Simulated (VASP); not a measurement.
# Zn (P6_3/mmc) in VASP: a series of runs

Runs on Zn. Level: r2SCAN. Tasks: single point, relaxation of cell and atoms.

Everything below comes from runs of VASP 6.6.1. Logs are shortened: lines on timing, memory, paths and dates and some standing lists are left out, and cuts for length are marked.

**1. The cell of the first run**

Symmetry: P6_3/mmc, No. 194, hexagonal system. The conventional cell has a = 2.673 Å, b = 2.673 Å, c = 4.566 Å, α = 90.00°, β = 90.00°, γ = 120.00°. Zn (site symmetry -6m2) has 12 Zn at 2.67 to 2.76 Å within 3.5 Å.

**2. Single point, r2SCAN**

The input, POSCAR:

```
Zn
1.0
    2.6726964001      0.0000000000      0.0000000000
   -1.3363482000      2.3146229791      0.0000000000
    0.0000000000      0.0000000000      4.5662592738
Zn
2
Direct
    0.3333333333      0.6666666667      0.2500000000
    0.6666666667      0.3333333333      0.7500000000
```

The input, INCAR.step1:

```
ALGO     = Normal         # electronic algorithm
EDIFF    = 1E-4           # SCF threshold, eV
ENCUT    = 520            # plane-wave cutoff, eV
GGA      = PE             # functional
ISMEAR   = 0              # smearing method
LASPH    = True           # aspherical terms in the spheres
LCHARG   = False          # write CHGCAR
LREAL    = False          # projectors in reciprocal space
LWAVE    = True           # write WAVECAR
NBANDS   = 19             # bands
NELM     = 80             # most SCF steps
PREC     = Accurate       # precision mode
SIGMA    = 0.05           # smearing width, eV
```

The input, INCAR.step2:

```
ALGO     = Normal         # electronic algorithm
EDIFF    = 1E-7           # SCF threshold, eV
ENCUT    = 520            # plane-wave cutoff, eV
ISIF     = 2              # what is computed and relaxed
ISMEAR   = 0              # smearing method
ISTART   = 1            
LASPH    = True           # aspherical terms in the spheres
LCHARG   = True           # write CHGCAR
LELF     = True           # ELF
LMIXTAU  = True         
LREAL    = False          # projectors in reciprocal space
LVHAR    = True         
LWAVE    = False          # write WAVECAR
METAGGA  = R2SCAN         # meta-GGA
NBANDS   = 19             # bands
NELM     = 80             # most SCF steps
PREC     = Accurate       # precision mode
SIGMA    = 0.05           # smearing width, eV
```

The input, KPOINTS:

```
k-points
0
Gamma
  11 11 5
```

Potentials or basis: VASP PAW PBE potentials, release 64 (Zn).

Run with:

```console
> cat potpaw_PBE.64/Zn/POTCAR > POTCAR
> cp INCAR.step1 INCAR
> mpirun -np 1 vasp_std > vasp.out
> cp INCAR.step2 INCAR
> mpirun -np 1 vasp_std > vasp.out
```

OUTCAR:

```text
EDIFF = 1E-7
   ENCUT = 520
   ISIF = 2
   ISMEAR = 0
   ISTART = 1
   LASPH = True
   LREAL = False
   METAGGA = R2SCAN
   NELM = 80
   PREC = Accurate

 ion  position               nearest neighbor table
   1  0.333  0.667  0.250-   2 2.76   2 2.76   2 2.76   2 2.76   2 2.76   2 2.76
   2  0.667  0.333  0.750-   1 2.76   1 2.76   1 2.76   1 2.76   1 2.76   1 2.76

  LATTYP: Found a hexagonal cell.
 ALAT       =     2.6726964001
 C/A-ratio  =     1.7084840888

  Lattice vectors:

 A1 = (   2.6726964001,   0.0000000000,   0.0000000000)
 A2 = (  -1.3363482000,   2.3146229791,   0.0000000000)
 A3 = (   0.0000000000,   0.0000000000,   4.5662592738)

Analysis of symmetry for initial positions (statically):
=====================================================================
 Subroutine PRICEL returns:
 Original cell was already a primitive cell.

 Routine SETGRP: Setting up the symmetry group for a
 hexagonal supercell.

 Subroutine GETGRP returns: Found 24 space group operations
 (whereof 12 operations were pure point group operations)
 out of a pool of 24 trial point group operations.

The static configuration has the point symmetry D_3d.
 The point group associated with its full space group is D_6h.

Analysis of symmetry for dynamics (positions and initial velocities):
=====================================================================
 Subroutine PRICEL returns:
 Original cell was already a primitive cell.

 Routine SETGRP: Setting up the symmetry group for a
 hexagonal supercell.

 Subroutine GETGRP returns: Found 24 space group operations
 (whereof 12 operations were pure point group operations)
 out of a pool of 24 trial point group operations.

The dynamic configuration has the point symmetry D_3d.
 The point group associated with its full space group is D_6h.

 Subroutine INISYM returns: Found 24 space group operations
 (whereof 12 operations are pure point group operations),
 and found     1 'primitive' translations

----------------------------------------------------------------------------------------

                                     Primitive cell

  volume of cell :      28.2482

  direct lattice vectors                    reciprocal lattice vectors
     2.672696400  0.000000000  0.000000000     0.374153982  0.216017902  0.000000000
    -1.336348200  2.314622979  0.000000000     0.000000000  0.432035804  0.000000000
     0.000000000  0.000000000  4.566259274     0.000000000  0.000000000  0.218997639

  length of vectors
     2.672696400  2.672696400  4.566259274     0.432035804  0.432035804  0.218997639

  position of ions in fractional coordinates (direct lattice)
     0.333333333  0.666666667  0.250000000
     0.666666667  0.333333333  0.750000000

  ion indices of the primitive-cell ions
   primitive index   ion index
                 1           1
                 2           2

----------------------------------------------------------------------------------------

 KPOINTS: k-points

Automatic generation of k-mesh.
 Grid dimensions read from file:
 generate k-points for:   11   11    5

 Generating k-lattice:

  Cartesian coordinates                     Fractional coordinates (reciprocal lattice)
     0.034013998  0.019637991  0.000000000     0.090909091  0.000000000  0.000000000
     0.000000000  0.039275982  0.000000000     0.000000000  0.090909091  0.000000000
     0.000000000  0.000000000  0.043799528     0.000000000  0.000000000  0.200000000

  Length of vectors
     0.039275982  0.039275982  0.043799528

  Shift w.r.t. Gamma in fractional coordinates (k-lattice)
     0.000000000  0.000000000  0.000000000

 Subroutine IBZKPT returns following result:
 ===========================================

 Found     48 irreducible k-points:

 Following reciprocal coordinates:
            Coordinates               Weight
  0.000000  0.000000  0.000000      1.000000
  0.090909 -0.000000  0.000000      6.000000
  0.181818  0.000000  0.000000      6.000000
  0.272727 -0.000000  0.000000      6.000000
  0.363636 -0.000000  0.000000      6.000000
  0.454545  0.000000  0.000000      6.000000
[... 16 lines left out ...]
  0.090909  0.090909  0.200000     12.000000
  0.181818  0.090909  0.200000     24.000000
 [... further k-points ...]
   k-points           NKPTS =     48   k-points in BZ     NKDIM =     48   number of bands    NBANDS=     19
   number of dos      NEDOS =    301   number of ions     NIONS =      2
   total plane-waves  NPLWV =  14400
   dimension x,y,z NGX =    20 NGY =   20 NGZ =   36
   dimension x,y,z NGXF=    40 NGYF=   40 NGZF=   72
   ions per type =               2
   NGX,Y,Z   is equivalent  to a cutoff of  12.44, 12.44, 13.11 a.u.
   NGXF,Y,Z  is equivalent  to a cutoff of  24.88, 24.88, 26.21 a.u.
 SYSTEM =  unknown system
   PREC   = accura    normal or accurate (medium, high low for compatibility)
   ISTART =      1    job   : 0-new  1-cont  2-samecut
   ICHARG =      0    charge: 1-file 2-atom 10-const
   ISPIN  =      1    spin polarized calculation?
   LNONCOLLINEAR =      F non collinear calculations
   LSORBIT =      F    spin-orbit coupling
   LASPH  =      T    aspherical Exc in radial PAW
   ENCUT  =  520.0 eV  38.22 Ry    6.18 a.u.   4.97  4.97  8.49*2*pi/ulx,y,z
   NELM   =     80;   NELMIN=  2; NELMDL=  0     # of ELM steps
   EDIFF  = 0.1E-06   stopping-criterion for ELM
   LREAL  =      F    real-space projection
   EDIFFG = 0.1E-05   stopping-criterion for IOM
   NSW    =      0    number of steps for IOM
   IBRION =     -1    ionic relax: 0-MD 1-quasi-New 2-CG
   NFREE  =      0    steps in history (QN), initial steepest desc. (CG)
   ISIF   =      2    stress and relaxation
   ISYM   =      2    0-nonsym 1-usesym 2-fastsym
   POTIM  = 0.5000    time-step for ionic-motion
   TEBEG  =    0.0;   TEEND  =   0.0 temperature during run
   PSTRESS=    0.0 pullay stress
   NELECT =      24.0000    total number of electrons
   NUPDOWN=      -1.0000    fix difference up-down
   EMIN   =  10.00;   EMAX   =-10.00  energy-range for DOS
   EFERMI =   0.00;   METHOD = LEGACY
   ISMEAR =     0;   SIGMA  =   0.05  broadening in eV -4-tet -1-fermi 0-gaus
   EFERMI_NEDOS =   21; number of points for ismear=-14 and -15
   IALGO  =     38    algorithm
   IMIX   =      4    mixing-type and parameters
     AMIX     =   0.40;   BMIX     =  1.00
     AMIX_MAG =   1.60;   BMIX_MAG =  1.00
  volume/ion in A,a.u.               =      14.12        95.31
  Fermi-wavevector in a.u.,A,eV,Ry     =   1.550536  2.930088 32.710594  2.404161
  Thomas-Fermi vector in A             =   2.655185
   LORBIT       =      0    0 simple, 1 ext, 2 COOP (PROOUT), +10 PAW based schemes
   METAGGA = R2SCAN    functional components
   LHFCALC =     F    Hartree Fock is set to
   AEXX    =    0.0000 exact exchange contribution
   IVDW    =     0    specifies the selected vdW correction
   LEPSILON=     F    determine dielectric tensor
   LRPA    =     F    only Hartree local field effects (RPA)
 non-spin polarized calculation
 Gauss-broadening in eV      SIGMA  =   0.05
  energy-cutoff  :      520.00
  volume of cell :       28.25
 maximum number of plane-waves:       774
 NGX is ok and might be reduce to    20

 number of electron      23.9999992 magnetization

 Free energy of the ion-electron system (eV)
  ---------------------------------------------------
  ext. energy  EPLUGINS =         0.00000000
  ---------------------------------------------------
  free energy    TOTEN  =       -17.81301182 eV

  energy without entropy =      -17.81241681  energy(sigma->0) =      -17.81271431

 E-fermi :   3.7648     XC(G=0): -13.1158

 val. band max:        3.6963996431   @ k =   0.1818   0.1818   0.0000
 cond. band min:       3.7710035515   @ k =   0.2727   0.0909   0.0000
 fundamental gap:      0.0746039085
 Fermi energy:         3.7647543380

 k-point     1 :       0.0000    0.0000    0.0000
  band No.  band energies     occupation
      1      -7.9642      2.00000
      2      -5.6328      2.00000
      3      -4.7738      2.00000
      4      -4.6352      2.00000
      5      -4.6350      2.00000
      6      -4.5488      2.00000
[... 11 lines left out ...]
     18      22.9373      0.00000
     19      22.9373      0.00000

 k-point     2 :       0.0909   -0.0000    0.0000
  band No.  band energies     occupation
      1      -7.7120      2.00000
      2      -5.5388      2.00000
      3      -4.7818      2.00000
      4      -4.6300      2.00000
      5      -4.5766      2.00000
      6      -4.5691      2.00000
[... 11 lines left out ...]
     18      24.3055      0.00000
     19      24.8999      0.00000

 k-point     3 :       0.1818    0.0000    0.0000
  band No.  band energies     occupation
      1      -6.9853      2.00000
      2      -5.3344      2.00000
      3      -4.8203      2.00000
      4      -4.6533      2.00000
      5      -4.5972      2.00000
      6      -4.4939      2.00000
[... 11 lines left out ...]
     18      20.6484      0.00000
     19      23.2088      0.00000

 k-point     4 :       0.2727   -0.0000    0.0000
  band No.  band energies     occupation
      1      -5.9841      2.00000
      2      -5.2641      2.00000
      3      -4.8995      2.00000
      4      -4.7134      2.00000
      5      -4.6552      2.00000
      6      -4.4979      2.00000
[... 407 lines left out ...]
     18      18.1163      0.00000
     19      19.0510      0.00000

 k-point    23 :       0.0909    0.0909    0.2000
  band No.  band energies     occupation
      1      -6.9291      2.00000
      2      -5.3600      2.00000
      3      -4.8076      2.00000
      4      -4.6915      2.00000
      5      -4.6815      2.00000
      6      -4.5035      2.00000
[... 11 lines left out ...]
     18      20.4109      0.00000
     19      23.0730      0.00000

 k-point    24 :       0.1818    0.0909    0.2000
  band No.  band energies     occupation
      1      -6.0873      2.00000
      2      -5.1625      2.00000
      3      -4.8796      2.00000
      4      -4.7984      2.00000
      5      -4.7236      2.00000
      6      -4.5362      2.00000
[... 11 lines left out ...]
     18      19.1097      0.00000
     19      22.1126      0.00000

 [... further k-points ...]

------------------------ aborting loop because EDIFF is reached ----------------------------------------

  FORCE on cell =-STRESS in cart. coord.  units (eV):
  Direction    XX          YY          ZZ          XY          YZ          ZX
  --------------------------------------------------------------------------------------
  -------------------------------------------------------------------------------------
  Total        0.0630087      0.0630087      0.0835161      0.0000000      0.0000000      0.0000000
  in kB        3.5737184      3.5737184      4.7368552      0.0000000      0.0000000      0.0000000
  external PRESSURE =       3.9614307 kB  Pullay stress =       0.0000000 kB

 VOLUME and BASIS-vectors are now :
 -----------------------------------------------------------------------------
  energy-cutoff  :      520.00
  volume of cell :       28.25
      direct lattice vectors                 reciprocal lattice vectors
     2.672696400  0.000000000  0.000000000     0.374153982  0.216017902  0.000000000
    -1.336348200  2.314622979  0.000000000     0.000000000  0.432035804  0.000000000
     0.000000000  0.000000000  4.566259274     0.000000000  0.000000000  0.218997639

 POSITION                                       TOTAL-FORCE (eV/Angst)
 -----------------------------------------------------------------------------------
     -0.00000      1.54308      1.14156        -0.000000     -0.000000      0.000000
      1.33635      0.77154      3.42469         0.000000      0.000000      0.000000
 -----------------------------------------------------------------------------------
    total drift:                               -0.000000      0.000000      0.000000

  FREE ENERGIE OF THE ION-ELECTRON SYSTEM (eV)
  ---------------------------------------------------
  free  energy   TOTEN  =       -17.8130118208 eV

  energy  without entropy=      -17.8124168070  energy(sigma->0) =      -17.81271431
```

Run time: 1.7 min. Hardware: 1 thread of Intel Xeon Platinum 8488C (Sapphire Rapids), shared host; peak memory 0.15 GiB.

What came out:

```yaml
Free_energy: -17.8130 eV
Pressure: 0.4 GPa
Band_gap_on_the_k_mesh: zero (bands 12 and 13 overlap by 3.30 eV)
```

Caveat: the PAW data sets were made with another functional, which shifts forces and pressure a little.

**3. Relaxation of cell and atoms, r2SCAN**

This run uses another cell than the first one, of 15.33 Å³/atom.

The input, POSCAR:

```
Zn
1.0
    2.6700000000      0.0000000000      0.0000000000
   -1.3350000000      2.3122880000      0.0000000000
    0.0000000000      0.0000000000      4.9660000000
Zn
2
Direct
    0.3333333333      0.6666666667      0.2500000000
    0.6666666667      0.3333333333      0.7500000000
```

The input, INCAR.step1:

```
  PREC = Accurate
  ENCUT = 600
  ISMEAR = 0
  SIGMA = 0.05
  LREAL = False
  LASPH = True
  NELM = 80
  GGA = PE
  ALGO = Normal
  EDIFF = 1E-4
  LWAVE = True
  LCHARG = False
```

The input, INCAR.step2:

```
  PREC = Accurate
  ENCUT = 600
  EDIFF = 1E-7
  ISMEAR = 0
  SIGMA = 0.05
  LREAL = False
  LASPH = True
  NELM = 80
  ALGO = Normal
  ISIF = 3
  LWAVE = False
  LCHARG = False
  METAGGA = R2SCAN
  LMIXTAU = True
  IBRION = 2
  NSW = 80
  EDIFFG = -0.02
  ISTART = 1
```

The input, KPOINTS:

```
regular mesh
0
Gamma
  11 11 5
```

Potentials or basis: VASP PAW PBE potentials, release 64 (Zn).

Run with:

```console
> cat potpaw_PBE.64/Zn/POTCAR > POTCAR
> cp INCAR.step1 INCAR
> mpirun -np 1 vasp_std > vasp.out
> cp INCAR.step2 INCAR
> mpirun -np 1 vasp_std > vasp.out
```

It took 13 min on 1 thread of Intel Xeon Platinum 8488C (Sapphire Rapids), shared host; peak memory 0.18 GiB.

Results (log left out):

| Quantity | Value |
| --- | --- |
| Free energy | -17.8168 eV |
| Relaxed volume | 14.17 Å³/atom |
| Relaxed cell | a = 2.700 Å, b = 2.700 Å, c = 4.490 Å, α = 90.00°, β = 90.00°, γ = 120.00° |
| Space group after relaxing (to 0.1 Å) | P6_3/mmc (No. 194) |
| Energy gained by relaxing | 30.9 meV/atom |
| Ionic steps | 13 |
| Pressure after relaxing | 0.0 GPa |
| Band gap on the k mesh | zero (bands 12 and 13 overlap by 3.06 eV) |

Stress tensor (GPa, compression positive):
```
 0.06  0.00  0.00
 0.00  0.06  0.00
 0.00  0.00 -0.05
```

The path:
```
step  energy change (eV)  largest force (eV/Å)  pressure (GPa)  volume (Å³)
   1              0.0000                0.0000           -4.46        30.66
   2             -0.0313                0.0000            0.11        28.80
   3             -0.0313                0.0000            0.20        28.77
   4             -0.0354                0.0000           -0.04        28.74
   5             -0.0545                0.0000           -0.45        28.64
   6             -0.0600                0.0000            0.14        28.37
   7             -0.0600                0.0000           -0.53        28.49
   8             -0.0604                0.0000           -0.44        28.47
   9             -0.0617                0.0000           -0.21        28.42
  10             -0.0616                0.0000           -0.26        28.43
  11             -0.0617                0.0000            0.57        28.19
  12             -0.0618                0.0000            0.24        28.28
  13             -0.0618                0.0000            0.02        28.35
```

Final structure:
```
Zn
1.0
     2.70014    0.00000    0.00000
    -1.35007    2.33839    0.00000
     0.00000    0.00000    4.48992
Zn
2
Direct
  0.33333 0.66667 0.25000
  0.66667 0.33333 0.75000
```

Levels at points of the mesh, in eV from the Fermi level:
```tsv
k point	band 9	band 10	band 11	band 12	band 13	band 14	band 15	band 16
(0.00, 0.00, 0.00)	-8.19	-7.80	-7.80	-3.90	-1.88	16.67	16.67	19.17
```

Caveat: the PAW data sets were made with another functional, which shifts forces and pressure a little.

The gap in the log of VASP goes by the Fermi energy; the results here count the filled bands.